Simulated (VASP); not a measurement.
# Ge (Fd-3m) in VASP: further runs

The runs below take Ge through relaxation of cell and atoms, single point, with PBE.

Program: VASP 6.6.1. These are calculated values, not measurements. Logs are shortened: lines on timing, memory, paths and dates and some standing lists are left out, and cuts for length are marked.

**Measured values to compare with.**

“Temperature-dependent photoluminescence in Ge: experiment and theory”, 2020, arxiv:2003.00143 reports, for a bulk crystal of Ge at 0 K: band gap 0.744 eV (indirect).

The runs below are set against these values where they give the same quantity.

## 1. The cell of the first run

Symmetry: Fd-3m, No. 227, cubic system. Conventional cell: a = 5.658 Å, b = 5.658 Å, c = 5.658 Å, α = 90.00°, β = 90.00°, γ = 90.00°. Within 3.2 Å of Ge (site symmetry -43m) lie 4 Ge at 2.45 Å.

## 2. Relaxation of cell and atoms, PBE, target pressure 10 GPa, at which the enthalpy is minimised

Contents of INCAR:

```
SYSTEM = Ge
ALGO = Normal ; EDIFF = 1E-7
EDIFFG = -0.01 ; ENCUT = 500
GGA = PE ; GGA_COMPAT = .FALSE.
IBRION = 2 ; ISIF = 3
ISMEAR = 0 ; LASPH = .TRUE.
LCHARG = .FALSE. ; LREAL = .FALSE.
LWAVE = .FALSE. ; NELM = 120
NELMIN = 4 ; NSW = 80
PREC = Accurate ; PSTRESS = 100.0
SIGMA = 0.01
```

Contents of KPOINTS:

```
k-points
0
G
  6 6 6
  0 0 0
```

Contents of POSCAR:

```
Ge
1.0
    4.0006830000      0.0000000000      0.0000000000
    2.0003415000      3.4646931105      0.0000000000
    2.0003415000      1.1548977035      3.2665439909
Ge
2
Direct
    0.0000000000      0.0000000000      0.0000000000
    0.2500000000      0.2500000000      0.2500000000
```

Potentials or basis: VASP PAW PBE potentials, release 64 (Ge_d).

Run with:

```
$ cat potpaw_PBE.64/Ge_d/POTCAR > POTCAR
$ mpirun -np 1 vasp_std > vasp.out
```

OUTCAR:

```text
SYSTEM = Ge
   EDIFF = 1E-7
   EDIFFG = -0.01
   ENCUT = 500
   GGA = PE
   IBRION = 2
   ISIF = 3
   ISMEAR = 0
   LASPH = .TRUE.
   LREAL = .FALSE.
   NELM = 120
   NELMIN = 4
   NSW = 80
   PREC = Accurate
   PSTRESS = 100.0

 ion  position               nearest neighbor table
   1  0.000  0.000  0.000-   2 2.45   2 2.45   2 2.45   2 2.45
   2  0.250  0.250  0.250-   1 2.45   1 2.45   1 2.45   1 2.45

  LATTYP: Found a face centered cubic cell.
 ALAT       =     5.6578201574

  Lattice vectors:

 A1 = (   4.0006830000,   0.0000000000,   0.0000000000)
 A2 = (   2.0003415000,   3.4646931105,   0.0000000000)
 A3 = (   2.0003415000,   1.1548977035,   3.2665439909)

Analysis of symmetry for initial positions (statically):
=====================================================================
 Subroutine PRICEL returns:
 Original cell was already a primitive cell.

 Routine SETGRP: Setting up the symmetry group for a
 face centered cubic supercell.

 Subroutine GETGRP returns: Found 48 space group operations
 (whereof 24 operations were pure point group operations)
 out of a pool of 48 trial point group operations.

The static configuration has the point symmetry T_d .
 The point group associated with its full space group is O_h .

Analysis of symmetry for dynamics (positions and initial velocities):
=====================================================================
 Subroutine PRICEL returns:
 Original cell was already a primitive cell.

 Routine SETGRP: Setting up the symmetry group for a
 face centered cubic supercell.

 Subroutine GETGRP returns: Found 48 space group operations
 (whereof 24 operations were pure point group operations)
 out of a pool of 48 trial point group operations.

The dynamic configuration has the point symmetry T_d .
 The point group associated with its full space group is O_h .

 Subroutine INISYM returns: Found 48 space group operations
 (whereof 24 operations are pure point group operations),
 and found     1 'primitive' translations

----------------------------------------------------------------------------------------

                                     Primitive cell

  volume of cell :      45.2780

  direct lattice vectors                    reciprocal lattice vectors
     4.000683000  0.000000000  0.000000000     0.249957320 -0.144312926 -0.102044648
     2.000341500  3.464693110  0.000000000     0.000000000  0.288625852 -0.102044648
     2.000341500  1.154897704  3.266543991     0.000000000  0.000000000  0.306133945

  length of vectors
     4.000683000  4.000683000  4.000683000     0.306133945  0.306133945  0.306133945

  position of ions in fractional coordinates (direct lattice)
     0.000000000  0.000000000  0.000000000
     0.250000000  0.250000000  0.250000000

  ion indices of the primitive-cell ions
   primitive index   ion index
                 1           1
                 2           2

----------------------------------------------------------------------------------------

 KPOINTS: k-points

Automatic generation of k-mesh.
 Grid dimensions read from file:
 generate k-points for:    6    6    6

 Generating k-lattice:

  Cartesian coordinates                     Fractional coordinates (reciprocal lattice)
     0.041659553 -0.024052154 -0.017007441     0.166666667  0.000000000  0.000000000
     0.000000000  0.048104309 -0.017007441     0.000000000  0.166666667  0.000000000
     0.000000000  0.000000000  0.051022324     0.000000000  0.000000000  0.166666667

  Length of vectors
     0.051022324  0.051022324  0.051022324

  Shift w.r.t. Gamma in fractional coordinates (k-lattice)
     0.000000000  0.000000000  0.000000000

 Subroutine IBZKPT returns following result:
 ===========================================

 Found     16 irreducible k-points:

 Following reciprocal coordinates:
            Coordinates               Weight
  0.000000  0.000000  0.000000      1.000000
  0.166667  0.000000  0.000000      8.000000
  0.333333  0.000000  0.000000      8.000000
  0.500000  0.000000  0.000000      4.000000
  0.166667  0.166667  0.000000      6.000000
  0.333333  0.166667  0.000000     24.000000
[... 8 lines left out ...]
 -0.333333  0.333333  0.166667     24.000000
 -0.333333  0.500000  0.166667     12.000000
   k-points           NKPTS =     16   k-points in BZ     NKDIM =     16   number of bands    NBANDS=     18
   number of dos      NEDOS =    301   number of ions     NIONS =      2
   total plane-waves  NPLWV =  27000
   dimension x,y,z NGX =    30 NGY =   30 NGZ =   30
   dimension x,y,z NGXF=    60 NGYF=   60 NGZF=   60
   ions per type =               2
   NGX,Y,Z   is equivalent  to a cutoff of  12.47, 12.47, 12.47 a.u.
   NGXF,Y,Z  is equivalent  to a cutoff of  24.93, 24.93, 24.93 a.u.
 SYSTEM =  Ge
   PREC   = accura    normal or accurate (medium, high low for compatibility)
   ISTART =      0    job   : 0-new  1-cont  2-samecut
   ICHARG =      2    charge: 1-file 2-atom 10-const
   ISPIN  =      1    spin polarized calculation?
   LNONCOLLINEAR =      F non collinear calculations
   LSORBIT =      F    spin-orbit coupling
   LASPH  =      T    aspherical Exc in radial PAW
   ENCUT  =  500.0 eV  36.75 Ry    6.06 a.u.   7.29  7.29  7.29*2*pi/ulx,y,z
   NELM   =    120;   NELMIN=  4; NELMDL= -5     # of ELM steps
   EDIFF  = 0.1E-06   stopping-criterion for ELM
   LREAL  =      F    real-space projection
   EDIFFG = -.1E-01   stopping-criterion for IOM
   NSW    =     80    number of steps for IOM
   IBRION =      2    ionic relax: 0-MD 1-quasi-New 2-CG
   NFREE  =      1    steps in history (QN), initial steepest desc. (CG)
   ISIF   =      3    stress and relaxation
   ISYM   =      2    0-nonsym 1-usesym 2-fastsym
   POTIM  = 0.5000    time-step for ionic-motion
   TEBEG  =    0.0;   TEEND  =   0.0 temperature during run
   PSTRESS=  100.0 pullay stress
   NELECT =      28.0000    total number of electrons
   NUPDOWN=      -1.0000    fix difference up-down
   EMIN   =  10.00;   EMAX   =-10.00  energy-range for DOS
   EFERMI =   0.00;   METHOD = LEGACY
   ISMEAR =     0;   SIGMA  =   0.01  broadening in eV -4-tet -1-fermi 0-gaus
   EFERMI_NEDOS =   21; number of points for ismear=-14 and -15
   IALGO  =     38    algorithm
   IMIX   =      4    mixing-type and parameters
     AMIX     =   0.40;   BMIX     =  1.00
     AMIX_MAG =   1.60;   BMIX_MAG =  1.00
  volume/ion in A,a.u.               =      22.64       152.78
  Fermi-wavevector in a.u.,A,eV,Ry     =   1.394756  2.635707 26.468032  1.945345
  Thomas-Fermi vector in A             =   2.518275
   LORBIT       =      0    0 simple, 1 ext, 2 COOP (PROOUT), +10 PAW based schemes
   GGA     = PE    functional components
   LHFCALC =     F    Hartree Fock is set to
   AEXX    =    0.0000 exact exchange contribution
   IVDW    =     0    specifies the selected vdW correction
   LEPSILON=     F    determine dielectric tensor
   LRPA    =     F    only Hartree local field effects (RPA)
 conjugate gradient relaxation of ions
 non-spin polarized calculation
 Gauss-broadening in eV      SIGMA  =   0.01
  energy-cutoff  :      500.00
  volume of cell :       45.28
 maximum number of plane-waves:      1167
 NGX is ok and might be reduce to    30

--------------------------------------- Ionic step        1  -------------------------------------------

 number of electron      28.0000022 magnetization

 Free energy of the ion-electron system (eV)
  ---------------------------------------------------
  ext. energy  EPLUGINS =         0.00000000
  ---------------------------------------------------
  free energy    TOTEN  =        -8.96437443 eV

  energy without entropy =       -8.96437045  energy(sigma->0) =       -8.96437244

 E-fermi :   5.0206     XC(G=0):  -9.9173

 val. band max:        5.0015709201   @ k =   0.0000   0.0000   0.0000
 cond. band min:       5.0368283662   @ k =   0.0000   0.0000   0.0000
 fundamental gap:      0.0352574461
 Fermi energy:         5.0205782328

 k-point     1 :       0.0000    0.0000    0.0000
  band No.  band energies     occupation
      1     -19.8136      2.00000
      2     -19.8136      2.00000
      3     -19.8136      2.00000
      4     -19.7776      2.00000
      5     -19.7776      2.00000
      6     -19.5670      2.00000
[... 10 lines left out ...]
     17       7.5525      0.00000
     18       7.5525      0.00000
[... 418 lines left out ...]
  FREE ENERGIE OF THE ION-ELECTRON SYSTEM (eV)
  ---------------------------------------------------
  free  energy   TOTEN  =        -8.8384463602 eV

  energy  without entropy=       -8.8384463602  energy(sigma->0) =       -8.83844636

  enthalpy is  TOTEN    =        -6.2081837781 eV   P V=        2.6302625821

--------------------------------------- Ionic step        4  -------------------------------------------

 number of electron      27.9999977 magnetization

 Free energy of the ion-electron system (eV)
  ---------------------------------------------------
  ext. energy  EPLUGINS =         0.00000000
  ---------------------------------------------------
  free energy    TOTEN  =        -8.83463173 eV

  energy without entropy =       -8.83463173  energy(sigma->0) =       -8.83463173

 E-fermi :   5.8199     XC(G=0): -10.2706

 val. band max:        5.7457793426   @ k =   0.0000   0.0000   0.0000
 cond. band min:       6.1636144171   @ k =   0.5000   0.0000   0.0000
 fundamental gap:      0.4178350745
 Fermi energy:         5.8199231587

 k-point     1 :       0.0000    0.0000    0.0000
  band No.  band energies     occupation
      1     -19.1881      2.00000
      2     -19.1881      2.00000
      3     -19.1881      2.00000
      4     -19.1461      2.00000
      5     -19.1461      2.00000
      6     -18.8925      2.00000
[... 10 lines left out ...]
     17       8.3221      0.00000
     18       8.3221      0.00000
[... 335 lines left out ...]
 POSITION                                       TOTAL-FORCE (eV/Angst)
 -----------------------------------------------------------------------------------
      1.95210      1.12704      3.18776         0.000000      0.000000      0.000000
      1.95210      1.12704      0.79694        -0.000000     -0.000000     -0.000000
 -----------------------------------------------------------------------------------
    total drift:                                0.000000      0.000000      0.000000

  FREE ENERGIE OF THE ION-ELECTRON SYSTEM (eV)
  ---------------------------------------------------
  free  energy   TOTEN  =        -8.8346317321 eV

  energy  without entropy=       -8.8346317321  energy(sigma->0) =       -8.83463173

  enthalpy is  TOTEN    =        -6.2081893478 eV   P V=        2.6264423843

 reached required accuracy - stopping structural energy minimisation
```

Run time: 64 s. Hardware: 1 thread of Intel Xeon 8481C, shared host; peak memory 0.17 GiB.

Results:

```yaml
Free_energy: -8.8346 eV
Relaxed_volume: 21.04 Å³/atom
Relaxed_cell: a = 3.904 Å, b = 3.904 Å, c = 3.904 Å, α = 60.00°, β = 60.00°, γ = 60.00°
Space_group_after_relaxing_to_0.1_Å: Fd-3m (No. 227)
Energy_change_on_relaxing_the_run_minimises_the_enthalpy: +64.9 meV/atom
Ionic_steps: 4
Pressure_after_relaxing: 10.1 GPa
Band_gap_on_the_k_mesh: 0.42 eV (least direct gap 0.72 eV)
```

The path:
| step | energy change (eV) | largest force (eV/Å) | pressure (GPa) | volume (Å³) |
| --- | --- | --- | --- | --- |
| 1 | 0.0000 | 0.0000 | 3.32 | 45.28 |
| 2 | 0.3647 | 0.0000 | 18.13 | 39.37 |
| 3 | 0.1259 | 0.0000 | 9.90 | 42.14 |
| 4 | 0.1297 | 0.0000 | 10.06 | 42.08 |

Final structure:
```xyz
2
Lattice="3.9042 0.0000 0.0000 1.9521 3.3811 0.0000 1.9521 1.1270 3.1878" Properties=species:S:1:pos:R:3 pbc="T T T"
Ge    1.9521    1.1270    3.1878
Ge    1.9521    1.1270    0.7969
```

Levels at points of the mesh, in eV from the valence-band top:
```csv
k point,band 12,band 13,band 14,band 15,band 16,band 17
"(0.00, 0.00, 0.00)",0.00,0.00,0.00,0.72,2.58,2.58
"(0.50, 0.00, 0.00)",-7.96,-1.52,-1.52,0.42,3.77,3.77
"(0.50, 0.50, 0.00)",-9.18,-3.34,-3.34,0.65,0.65,10.14
```

Caveat: the cell is relaxed towards a set pressure, so the run minimises the enthalpy, not the energy. A k mesh can miss the band edges.

## 3. Single point, PBE

This run uses another cell than the first one, of 21.07 Å³/atom.

Contents of INCAR:

```
SYSTEM = Ge
ALGO = Normal
EDIFF = 1E-6
ENCUT = 500
GGA = PE
GGA_COMPAT = .False.
ISIF = 2
ISMEAR = 0
LASPH = .True.
LCHARG = .True.
LELF = .True.
LREAL = .False.
LVHAR = .True.
LWAVE = .False.
NBANDS = 21
NELM = 120
PREC = Accurate
SIGMA = 0.01
```

Contents of KPOINTS:

```
k-points
0
Gamma
  6 6 6
  0 0 0
```

Contents of POSCAR:

```
Ge
1.0
    3.9059181534      0.0000000000      0.0000000000
    1.9529590767      3.3826243460      0.0000000000
    1.9529590767      1.1275414487      3.1891688177
Ge
2
Direct
    0.0000000000      0.0000000000      0.0000000000
    0.2500000000      0.2500000000      0.2500000000
```

Potentials or basis: VASP PAW PBE potentials, release 64 (Ge_d).

Run with:

```
$ cat potpaw_PBE.64/Ge_d/POTCAR > POTCAR
$ mpirun -np 1 vasp_std > vasp.out
```

It took 13 s on 1 thread of Intel Xeon (Emerald Rapids), shared host; peak memory 0.15 GiB.

The run converged. Its results:

* Free energy: -8.8368 eV
* Pressure: 9.9 GPa
* Band gap on the k mesh: 0.41 eV (least direct gap 0.71 eV)

Levels at points of the mesh, in eV from the valence-band top:
```
           k point  band 10  band 11  band 12  band 13  band 14  band 15  band 16  band 17  band 18  band 19
(0.00, 0.00, 0.00)   -24.62   -13.35     0.00     0.00     0.00     0.71     2.58     2.58     2.58     6.60
(0.50, 0.00, 0.00)   -24.59   -11.07    -7.96    -1.52    -1.52     0.41     3.77     3.77     7.15    11.05
(0.50, 0.50, 0.00)   -24.57    -9.17    -9.17    -3.34    -3.34     0.65     0.65    10.13    10.13    12.36
```

Caveat: the cell stands under pressure. A k mesh can miss the band edges.

## 4. Single point, PBE

This run uses another cell than the first one, of 23.92 Å³/atom.

Contents of INCAR:

```
ALGO = Normal
EDIFF = 1E-6
ENCUT = 500
GGA = PE
GGA_COMPAT = False
ISIF = 2
ISMEAR = 0
LASPH = True
LCHARG = False
LREAL = False
LWAVE = False
NBANDS = 21
NELM = 120
PREC = Accurate
SIGMA = 0.01
```

Contents of KPOINTS:

```
k-points
0
Gamma
  6 6 6
```

Contents of POSCAR:

```
Ge
1.0
    4.0748796160      0.0000000000      0.0000000000
    2.0374398080      3.5289492648      0.0000000000
    2.0374398080      1.1763164216      3.3271252741
Ge
2
Direct
    0.0000000000      0.0000000000      0.0000000000
    0.2500000000      0.2500000000      0.2500000000
```

Run with:

```
$ cat potpaw_PBE.64/Ge_d/POTCAR > POTCAR
$ mpirun -np 1 vasp_std > vasp.out
```

It took 13 s on 1 thread of Intel Xeon 8481C, shared host; peak memory 0.16 GiB.

It converged, with:

- Free energy: -8.9926 eV
- Pressure: -0.1 GPa
- Band gap on the k mesh: zero (filled and empty bands touch)

Levels at points of the mesh, in eV from the Fermi level:
```csv
k point,band 11,band 12,band 13,band 14,band 15,band 16,band 17,band 18
"(0.00, 0.00, 0.00)",-12.37,-0.46,0.00,0.00,0.00,2.52,2.52,2.52
"(0.50, 0.00, 0.00)",-10.41,-7.36,-1.33,-1.33,0.02,3.71,3.71,7.10
"(0.50, 0.50, 0.00)",-8.69,-8.69,-2.89,-2.89,0.81,0.81,9.06,9.06
```

Caveat: semilocal functionals underestimate gaps, and a narrow one can read as zero.

## 5. Relaxation of cell and atoms, PBE

Contents of INCAR:

```
SYSTEM = Ge
PREC = Accurate
ENCUT = 500
EDIFF = 1E-7
ISMEAR = 0
SIGMA = 0.01
LREAL = .FALSE.
LASPH = .TRUE.
NELM = 120
ALGO = Normal
ISIF = 3
LWAVE = .FALSE.
LCHARG = .FALSE.
GGA = PE
IBRION = 2
NSW = 80
EDIFFG = -0.01
GGA_COMPAT = .FALSE.
NELMIN = 4
```

Contents of KPOINTS:

```
Automatic mesh
0
G
  6 6 6
  0 0 0
```

Contents of POSCAR:

```
Ge
1.0
    4.0006830000      0.0000000000      0.0000000000
    2.0003415000      3.4646931105      0.0000000000
    2.0003415000      1.1548977035      3.2665439909
Ge
2
Direct
    0.0000000000      0.0000000000      0.0000000000
    0.2500000000      0.2500000000      0.2500000000
```

Run with:

```
$ cat potpaw_PBE.64/Ge_d/POTCAR > POTCAR
$ mpirun -np 1 vasp_std > vasp.out
```

Wall time 42 s (1 thread of Intel Xeon 8481C, shared host); peak memory 0.17 GiB.

It converged, with:

| Quantity | Value |
| --- | --- |
| Free energy | -8.9906 eV |
| Relaxed volume | 23.85 Å³/atom |
| Relaxed cell | a = 4.071 Å, b = 4.071 Å, c = 4.071 Å, α = 60.00°, β = 60.00°, γ = 60.00° |
| Space group after relaxing (to 0.1 Å) | Fd-3m (No. 227) |
| Energy gained by relaxing | 13.1 meV/atom |
| Ionic steps | 4 |
| Pressure after relaxing | 0.0 GPa |
| Band gap on the k mesh | zero (filled and empty bands touch) |

The path:
```csv
step,energy change (eV),largest force (eV/Å),pressure (GPa),volume (Å³)
1,0.0000,0.0000,3.32,45.28
2,-0.0245,0.0000,-0.75,48.42
3,-0.0261,0.0000,-0.13,47.81
4,-0.0262,0.0000,-0.02,47.71
```

Final structure:
```
Ge
1.0
     4.07094    0.00000    0.00000
     2.03547    3.52554    0.00000
     2.03547    1.17518    3.32391
Ge
2
Direct
  0.00000 0.00000 0.00000
  0.25000 0.25000 0.25000
```

Levels at points of the mesh, in eV from the Fermi level:
```tsv
k point	band 10	band 11	band 12	band 13	band 14	band 15	band 16	band 17	band 18
(0.00, 0.00, 0.00)	-24.52	-12.39	-0.44	0.00	0.00	0.00	2.52	2.52	2.52
(0.50, 0.00, 0.00)	-24.50	-10.42	-7.37	-1.33	-1.33	0.03	3.71	3.71	7.10
(0.50, 0.50, 0.00)	-24.49	-8.70	-8.70	-2.90	-2.90	0.81	0.81	9.08	9.08
```

Caveat: semilocal functionals underestimate gaps, and a narrow one can read as zero.

(Continued in part 2 of 2.)

The gap in the log of VASP goes by the Fermi energy; the results here count the filled bands.